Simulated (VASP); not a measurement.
Set up this calculation in VASP 6.6.1, as the native input.

* Task: single point
* Functional: r2SCAN
* Potentials or basis: VASP PAW PBE potentials, release 64 (Fe, P, Na_pv)
* Cutoff: 520 eV
* k mesh: 5 × 5 × 3
* Occupations: fermi-dirac, width 0.1472 eV
* Spin: no spin polarisation
* Dipole correction: no
* Further INCAR settings: ALGO = Normal; EDIFF = 1e-06; NBANDS = 24

NaFe2P2:

```
CELL_PARAMETERS angstrom
1.80821 3.13191 0.00000
-1.80821 3.13191 0.00000
0.00000 0.00000 6.91067
ATOMIC_POSITIONS crystal
Fe 0.33333 0.33333 0.61699
Fe 0.66667 0.66667 0.38301
P 0.33333 0.33333 0.30113
P 0.66667 0.66667 0.69887
Na 0.00000 0.00000 0.00000
```

The input as run:

POSCAR

```
NaFe2P2
1.0
    1.8082116772      3.1319144957      0.0000000000
   -1.8082116772      3.1319144957      0.0000000000
    0.0000000000      0.0000000000      6.9106697408
Fe P Na
2 2 1
Direct
    0.3333333333      0.3333333333      0.6169853127
    0.6666666667      0.6666666667      0.3830146873
    0.3333333333      0.3333333333      0.3011275665
    0.6666666667      0.6666666667      0.6988724335
    0.0000000000      0.0000000000      0.0000000000
```

INCAR.step1

```
PREC = Accurate ; ENCUT = 520
ISMEAR = -1 ; SIGMA = 0.1472
LREAL = False ; LASPH = True
NELM = 60 ; NBANDS = 24
GGA = PE ; ALGO = Normal
EDIFF = 1E-4 ; LWAVE = True
LCHARG = False
```

INCAR.step2

```
PREC = Accurate ; ENCUT = 520
EDIFF = 1E-6 ; ISMEAR = -1
SIGMA = 0.1472 ; LREAL = False
LASPH = True ; NELM = 60
ALGO = Normal ; ISIF = 2
LWAVE = False ; LCHARG = False
METAGGA = R2SCAN ; LMIXTAU = True
NBANDS = 24 ; ISTART = 1
```

KPOINTS

```
regular mesh
0
Gamma
  5 5 3
```

Potentials or basis: VASP PAW PBE potentials, release 64 (Fe, P, Na_pv).

The run is started by

```sh
$ cat potpaw_PBE.64/Fe/POTCAR potpaw_PBE.64/P/POTCAR potpaw_PBE.64/Na_pv/POTCAR > POTCAR
$ cp INCAR.step1 INCAR
$ mpirun -np 1 vasp_std > vasp.out
$ cp INCAR.step2 INCAR
$ mpirun -np 1 vasp_std > vasp.out
```

Results of the run:

| Quantity | Value |
| --- | --- |
| Pressure | 0.1 GPa |
| Largest force | 0.032 eV/Å |
| Band gap on the k mesh | zero (an odd number of electrons rules out a gap without spin polarisation) |

Caveat: the k points lie up to 0.40 Å⁻¹ apart, too coarse for converged energies and pressures of a metal; the PAW data sets were made with another functional, which shifts forces and pressure a little; the run has no spin polarisation.

It took 3 min on 1 thread of Oxide Virtual Turin-like Processor (shared host), peak memory 0.18 GiB.
